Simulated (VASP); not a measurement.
Write the native input for VASP 6.6.1 that does the following.

| Quantity | Value |
| --- | --- |
| Task | single point |
| Functional | PBE |
| Dispersion | D4 |
| Potentials or basis | VASP PAW PBE potentials, release 64 (Cs_sv, Br) |
| Cutoff | 500 eV |
| k mesh | 6 × 6 × 6 |
| Occupations | fermi-dirac, width 0.05 eV |
| Spin | no spin polarisation |
| Dipole correction | no |
| Further INCAR settings | ALGO = Normal; EDIFF = 1e-06; NBANDS = 15 |

The structure of CsBr lies in POSCAR:

```
CsBr
1.0
    0.0000000000      3.6478514611      3.6478514611
    3.6478514611      0.0000000000      3.6478514611
    3.6478514611      3.6478514611      0.0000000000
Cs Br
1 1
Direct
    0.0000000000      0.0000000000      0.0000000000
    0.5000000000      0.5000000000      0.5000000000
```

These files were run (other wordings do the same):

INCAR

```
SYSTEM = CsBr
PREC = Accurate
ENCUT = 500
EDIFF = 1E-6
ISMEAR = -1
SIGMA = 0.05
LREAL = .FALSE.
LASPH = .TRUE.
NELM = 120
ALGO = Normal
ISIF = 2
LWAVE = .FALSE.
LCHARG = .TRUE.
GGA = PE
IVDW = 13
LELF = .TRUE.
LVHAR = .TRUE.
NBANDS = 15
GGA_COMPAT = .FALSE.
```

KPOINTS

```
Automatic mesh
0
G
  6 6 6
  0 0 0
```

Potentials or basis: VASP PAW PBE potentials, release 64 (Cs_sv, Br).

Run with:

```sh
$ cat potpaw_PBE.64/Cs_sv/POTCAR potpaw_PBE.64/Br/POTCAR > POTCAR
$ mpirun -np 1 vasp_std > vasp.out
```

It gave:

| Quantity | Value |
| --- | --- |
| Pressure | 0.0 GPa |
| Band gap on the k mesh | 4.36 eV, direct |
| Dispersion energy per atom | -0.127 eV |

Caveat: spin-orbit coupling is left out, which moves the levels of the heavy elements.

Run time: 55 s on 1 thread of Intel Xeon 8259CL (shared host), peak memory 0.24 GiB.
